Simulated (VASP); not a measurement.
# ZrTeSe in VASP: further runs

ZrTeSe is run at these levels: PBE; tasks: single point.

Program: VASP 6.6.1. These are calculated values, not measurements. Logs are shortened: lines on timing, memory, paths and dates and some standing lists are left out, and cuts for length are marked.

### 1 The cell of the first run

The cell holds a slab with vacuum, 3 atoms: a = 3.922 Å, b = 3.922 Å, c = 31.086 Å, α = 90.00°, β = 90.00°, γ = 120.00°.

### 2 Single point, PBE

File INCAR:

```
PREC = Accurate
ENCUT = 520
EDIFF = 1E-7
ISMEAR = -1
SIGMA = 0.02
LREAL = F
LASPH = T
NELM = 60
ALGO = Normal
ISIF = 2
LWAVE = F
LCHARG = F
LDIPOL = T
IDIPOL = 3
DIPOL = 0.5 0.5 0.290
GGA = PE
NBANDS = 19
```

File KPOINTS:

```
Automatic mesh
0
Gamma
  6 6 1
```

File POSCAR:

```
ZrTeSe
1.0
    3.9220401623      0.0000000000      0.0000000000
   -1.9610200811      3.3965864153      0.0000000000
    0.0000000000      0.0000000000     31.0863133048
Zr Se Te
1 1 1
Direct
    0.0000000000      0.0000000000      0.2937718233
    0.3333333333      0.6666666667      0.3404670548
    0.6666666667      0.3333333333      0.2343105616
```

Potentials or basis: VASP PAW PBE potentials, release 64 (Zr_sv, Se, Te).

Run with:

```bash
$ cat potpaw_PBE.64/Zr_sv/POTCAR potpaw_PBE.64/Se/POTCAR potpaw_PBE.64/Te/POTCAR > POTCAR
$ mpirun -np 1 vasp_std > vasp.out
```

OUTCAR:

```text
PREC = Accurate
   ENCUT = 520
   EDIFF = 1E-7
   ISMEAR = -1
   LREAL = F
   LASPH = T
   NELM = 60
   ISIF = 2
   GGA = PE

 ion  position               nearest neighbor table
   1  0.000  0.000  0.294-   2 2.69   2 2.69   2 2.69   3 2.92   3 2.92   3 2.92
   2  0.333  0.667  0.340-   1 2.69   1 2.69   1 2.69
   3  0.667  0.333  0.234-   1 2.92   1 2.92   1 2.92

  LATTYP: Found a hexagonal cell.
 ALAT       =     3.9220401623
 C/A-ratio  =     7.9260568527

  Lattice vectors:

 A1 = (   3.9220401623,   0.0000000000,   0.0000000000)
 A2 = (  -1.9610200811,   3.3965864153,   0.0000000000)
 A3 = (   0.0000000000,   0.0000000000,  31.0863133048)

Analysis of symmetry for initial positions (statically):
=====================================================================
 Subroutine PRICEL returns:
 Original cell was already a primitive cell.

 Routine SETGRP: Setting up the symmetry group for a
 hexagonal supercell.

 Subroutine GETGRP returns: Found  6 space group operations
 (whereof  6 operations were pure point group operations)
 out of a pool of 24 trial point group operations.

The static configuration has the point symmetry C_3v.

Analysis of symmetry for dynamics (positions and initial velocities):
=====================================================================
 Subroutine PRICEL returns:
 Original cell was already a primitive cell.

 Routine SETGRP: Setting up the symmetry group for a
 hexagonal supercell.

 Subroutine GETGRP returns: Found  6 space group operations
 (whereof  6 operations were pure point group operations)
 out of a pool of 24 trial point group operations.

The dynamic configuration has the point symmetry C_3v.

 Subroutine INISYM returns: Found  6 space group operations
 (whereof  6 operations are pure point group operations),
 and found     1 'primitive' translations

----------------------------------------------------------------------------------------

                                     Primitive cell

  volume of cell :     414.1178

  direct lattice vectors                    reciprocal lattice vectors
     3.922040162  0.000000000  0.000000000     0.254969342  0.147206618  0.000000000
    -1.961020081  3.396586415  0.000000000     0.000000000  0.294413237  0.000000000
     0.000000000  0.000000000 31.086313305     0.000000000  0.000000000  0.032168498

  length of vectors
     3.922040162  3.922040162 31.086313305     0.294413237  0.294413237  0.032168498

  position of ions in fractional coordinates (direct lattice)
     0.000000000  0.000000000  0.293771823
     0.333333333  0.666666667  0.340467055
     0.666666667  0.333333333  0.234310562

  ion indices of the primitive-cell ions
   primitive index   ion index
                 1           1
                 2           2
                 3           3

----------------------------------------------------------------------------------------

 KPOINTS: Automatic mesh

Automatic generation of k-mesh.
 Grid dimensions read from file:
 generate k-points for:    6    6    1

 Generating k-lattice:

  Cartesian coordinates                     Fractional coordinates (reciprocal lattice)
     0.042494890  0.024534436  0.000000000     0.166666667  0.000000000  0.000000000
     0.000000000  0.049068873  0.000000000     0.000000000  0.166666667  0.000000000
     0.000000000  0.000000000  0.032168498     0.000000000  0.000000000  1.000000000

  Length of vectors
     0.049068873  0.049068873  0.032168498

  Shift w.r.t. Gamma in fractional coordinates (k-lattice)
     0.000000000  0.000000000  0.000000000

 Subroutine IBZKPT returns following result:
 ===========================================

 Found      7 irreducible k-points:

 Following reciprocal coordinates:
            Coordinates               Weight
  0.000000  0.000000  0.000000      1.000000
  0.166667 -0.000000  0.000000      6.000000
  0.333333 -0.000000  0.000000      6.000000
  0.500000 -0.000000  0.000000      3.000000
  0.166667  0.166667  0.000000      6.000000
  0.333333  0.166667  0.000000     12.000000
  0.333333  0.333333  0.000000      2.000000
   k-points           NKPTS =      7   k-points in BZ     NKDIM =      7   number of bands    NBANDS=     19
   number of dos      NEDOS =    301   number of ions     NIONS =      3
   total plane-waves  NPLWV = 216000
   dimension x,y,z NGX =    30 NGY =   30 NGZ =  240
   dimension x,y,z NGXF=    60 NGYF=   60 NGZF=  480
   ions per type =               1   1   1
   NGX,Y,Z   is equivalent  to a cutoff of  12.72, 12.72, 12.83 a.u.
   NGXF,Y,Z  is equivalent  to a cutoff of  25.43, 25.43, 25.67 a.u.
 SYSTEM =  unknown system
   PREC   = accura    normal or accurate (medium, high low for compatibility)
   ISTART =      0    job   : 0-new  1-cont  2-samecut
   ICHARG =      2    charge: 1-file 2-atom 10-const
   ISPIN  =      1    spin polarized calculation?
   LNONCOLLINEAR =      F non collinear calculations
   LSORBIT =      F    spin-orbit coupling
   LASPH  =      T    aspherical Exc in radial PAW
   ENCUT  =  520.0 eV  38.22 Ry    6.18 a.u.   7.29  7.29 57.80*2*pi/ulx,y,z
   NELM   =     60;   NELMIN=  2; NELMDL= -5     # of ELM steps
   EDIFF  = 0.1E-06   stopping-criterion for ELM
   LREAL  =      F    real-space projection
   EDIFFG = 0.1E-05   stopping-criterion for IOM
   NSW    =      0    number of steps for IOM
   IBRION =     -1    ionic relax: 0-MD 1-quasi-New 2-CG
   NFREE  =      0    steps in history (QN), initial steepest desc. (CG)
   ISIF   =      2    stress and relaxation
   ISYM   =      2    0-nonsym 1-usesym 2-fastsym
   POTIM  = 0.5000    time-step for ionic-motion
   TEBEG  =    0.0;   TEEND  =   0.0 temperature during run
   PSTRESS=    0.0 pullay stress
   NELECT =      24.0000    total number of electrons
   NUPDOWN=      -1.0000    fix difference up-down
   EMIN   =  10.00;   EMAX   =-10.00  energy-range for DOS
   EFERMI =   0.00;   METHOD = LEGACY
   ISMEAR =    -1;   SIGMA  =   0.02  broadening in eV -4-tet -1-fermi 0-gaus
   EFERMI_NEDOS =   21; number of points for ismear=-14 and -15
   IALGO  =     38    algorithm
   IMIX   =      4    mixing-type and parameters
     AMIX     =   0.40;   BMIX     =  1.00
     AMIX_MAG =   1.60;   BMIX_MAG =  1.00
  volume/ion in A,a.u.               =     138.04       931.54
  Fermi-wavevector in a.u.,A,eV,Ry     =   0.633535  1.197208  5.460924  0.401367
  Thomas-Fermi vector in A             =   1.697224
   LORBIT       =      0    0 simple, 1 ext, 2 COOP (PROOUT), +10 PAW based schemes
   GGA     = PE    functional components
   LHFCALC =     F    Hartree Fock is set to
   AEXX    =    0.0000 exact exchange contribution
   IVDW    =     0    specifies the selected vdW correction
   LEPSILON=     F    determine dielectric tensor
   LRPA    =     F    only Hartree local field effects (RPA)
 non-spin polarized calculation
  energy-cutoff  :      520.00
  volume of cell :      414.12
 maximum number of plane-waves:     11221
 NGX is ok and might be reduce to    30
   NGX = 15   NGY = 15   NGZ =115

 dipolmoment           0.000000      0.000000     -0.004268 electrons x Angstroem

 number of electron      23.9999999 magnetization

 dipolmoment           0.000000      0.000000      0.000564 electrons x Angstroem

 Free energy of the ion-electron system (eV)
  ---------------------------------------------------
  ext. energy  EPLUGINS =         0.00000000
  ---------------------------------------------------
  free energy    TOTEN  =       -18.49333582 eV

  energy without entropy =      -18.48958627  energy(sigma->0) =      -18.49146105

 E-fermi :  -2.6900     XC(G=0):  -2.2873

 val. band max:       -3.4474073676   @ k =   0.1667  -0.0000   0.0000
 cond. band min:      -2.6863660389   @ k =   0.5000  -0.0000   0.0000
 fundamental gap:      0.7610413288
 Fermi energy:        -2.6900379981

 k-point     1 :       0.0000    0.0000    0.0000
  band No.  band energies     occupation
      1     -52.6277      2.00000
      2     -30.6461      2.00000
      3     -30.5916      2.00000
      4     -30.5916      2.00000
      5     -15.9233      2.00000
      6     -13.9091      2.00000
[... 11 lines left out ...]
     18       1.1608      0.00000
     19       1.7906      0.00000

 k-point     2 :       0.1667   -0.0000    0.0000
  band No.  band energies     occupation
      1     -52.6258      2.00000
      2     -30.6395      2.00000
      3     -30.6231      2.00000
      4     -30.5986      2.00000
      5     -15.7860      2.00000
      6     -13.7707      2.00000
[... 11 lines left out ...]
     18       1.8070      0.00000
     19       2.2212      0.00000

 k-point     3 :       0.3333   -0.0000    0.0000
  band No.  band energies     occupation
      1     -52.6220      2.00000
      2     -30.6882      2.00000
      3     -30.6232      2.00000
      4     -30.6126      2.00000
      5     -15.5301      2.00000
      6     -13.3963      2.00000
[... 11 lines left out ...]
     18       2.2341      0.00000
     19       2.9647      0.00000

 k-point     4 :       0.5000   -0.0000    0.0000
  band No.  band energies     occupation
      1     -52.6201      2.00000
      2     -30.7196      2.00000
      3     -30.6196      2.00000
      4     -30.6158      2.00000
      5     -15.4149      2.00000
      6     -13.1339      2.00000
[... 11 lines left out ...]
     18       2.0201      0.00000
     19       2.2073      0.00000

 k-point     5 :       0.1667    0.1667    0.0000
  band No.  band energies     occupation
      1     -52.6229      2.00000
      2     -30.6661      2.00000
      3     -30.6277      2.00000
      4     -30.6146      2.00000
      5     -15.5904      2.00000
      6     -13.5084      2.00000
[... 11 lines left out ...]
     18       2.6222      0.00000
     19       2.9000      0.00000

 k-point     6 :       0.3333    0.1667    0.0000
  band No.  band energies     occupation
      1     -52.6201      2.00000
      2     -30.7029      2.00000
      3     -30.6365      2.00000
      4     -30.6158      2.00000
      5     -15.4112      2.00000
      6     -13.1512      2.00000
[... 11 lines left out ...]
     18       2.7001      0.00000
     19       3.2938      0.00000

 k-point     7 :       0.3333    0.3333    0.0000
  band No.  band energies     occupation
      1     -52.6191      2.00000
      2     -30.6850      2.00000
      3     -30.6736      2.00000
      4     -30.6124      2.00000
      5     -15.3523      2.00000
      6     -13.0186      2.00000
[... 11 lines left out ...]
     18       3.0284      0.00000
     19       3.9958      0.00000

------------------------ aborting loop because EDIFF is reached ----------------------------------------

 vacuum level on the upper side and lower side of the slab       (xc-potential included)        -0.003        -0.010

  FORCE on cell =-STRESS in cart. coord.  units (eV):
  Direction    XX          YY          ZZ          XY          YZ          ZX
  --------------------------------------------------------------------------------------
  -------------------------------------------------------------------------------------
  Total       -0.1798151     -0.1798151      0.6909719     -0.0000000      0.0000000      0.0000000
  in kB       -0.6956853     -0.6956853      2.6732961     -0.0000000      0.0000000      0.0000000
  external PRESSURE =       0.4273085 kB  Pullay stress =       0.0000000 kB

 VOLUME and BASIS-vectors are now :
 -----------------------------------------------------------------------------
  energy-cutoff  :      520.00
  volume of cell :      414.12
      direct lattice vectors                 reciprocal lattice vectors
     3.922040162  0.000000000  0.000000000     0.254969342  0.147206618  0.000000000
    -1.961020081  3.396586415  0.000000000     0.000000000  0.294413237  0.000000000
     0.000000000  0.000000000 31.086313305     0.000000000  0.000000000  0.032168498

 POSITION                                       TOTAL-FORCE (eV/Angst)
 -----------------------------------------------------------------------------------
      0.00000      0.00000      9.13228         0.000000      0.000000      0.110014
     -0.00000      2.26439     10.58387         0.000000     -0.000000      0.151747
      1.96102      1.13220      7.28385        -0.000000      0.000000     -0.261761
 -----------------------------------------------------------------------------------
    total drift:                                0.000000     -0.000000     -0.000311

  FREE ENERGIE OF THE ION-ELECTRON SYSTEM (eV)
  ---------------------------------------------------
  free  energy   TOTEN  =       -18.4933358200 eV

  energy  without entropy=      -18.4895862727  energy(sigma->0) =      -18.49146105

 vacuum level on the upper side and lower side of the slab         2.160         2.153
```

Run time: 2.1 min. Hardware: 1 thread of Intel Xeon Platinum 8375C at 2.90GHz (Ice Lake), shared host; peak memory 0.52 GiB.

What came out:

```yaml
Free_energy: -18.4933 eV
Largest_force: 0.262 eV/Å
Band_gap_on_the_k_mesh: zero (bands 12 and 13 overlap by 0.01 eV)
```

Forces in eV/Å, atoms in the order of the input:
```
Zr   0.000  0.000  0.110
Se   0.000  0.000  0.152
Te   0.000  0.000 -0.262
```

Caveat: spin-orbit coupling is left out, which moves the levels of the heavy elements.

### 3 Single point, PBE, non-collinear spin, zero start, spin-orbit coupling

File INCAR:

```
ALGO = Normal ; DIPOL = 0.5 0.5 0.290
EDIFF = 1E-6 ; ENCUT = 520
GGA = PE ; GGA_COMPAT = False
IDIPOL = 3 ; ISIF = 2
ISMEAR = -1 ; LASPH = True
LCHARG = False ; LDIPOL = True
LMAXMIX = 4 ; LORBIT = 11
LORBMOM = True ; LREAL = False
LSORBIT = True ; LWAVE = False
MAGMOM = 0 0 0 0 0 0 0 0 0 ; NBANDS = 37
NELM = 150 ; PREC = Accurate
SIGMA = 0.02
```

File KPOINTS:

```
k-points
0
Gamma
  6 6 1
```

POSCAR is that of step 2.

Potentials or basis: VASP PAW PBE potentials, release 64 (Zr_sv, Se, Te).

Run with:

```bash
$ cat potpaw_PBE.64/Zr_sv/POTCAR potpaw_PBE.64/Se/POTCAR potpaw_PBE.64/Te/POTCAR > POTCAR
$ mpirun -np 1 vasp_ncl > vasp.out
```

It took 13 min on 1 thread of Intel Xeon Platinum 8375C at 2.90GHz (Ice Lake), shared host; peak memory 1.4 GiB.

It converged, with:

```yaml
Free_energy: -18.6958 eV
Largest_force: 0.247 eV/Å
Net_moment: 0.00 μB per cell
Valence_electrons_inside_the_program's_atomic_spheres: Zr 9.64; Se 3.89; Te 3.44
```

Forces on the atoms (eV/Å):
```
Zr   0.000  0.000  0.114
Se   0.000  0.000  0.133
Te   0.000  0.000 -0.247
```

Moments on the atoms (μB; x, y, z):
```
Zr  0.00 0.00 0.00
Se  0.00 0.00 0.00
Te  0.00 0.00 0.00
```
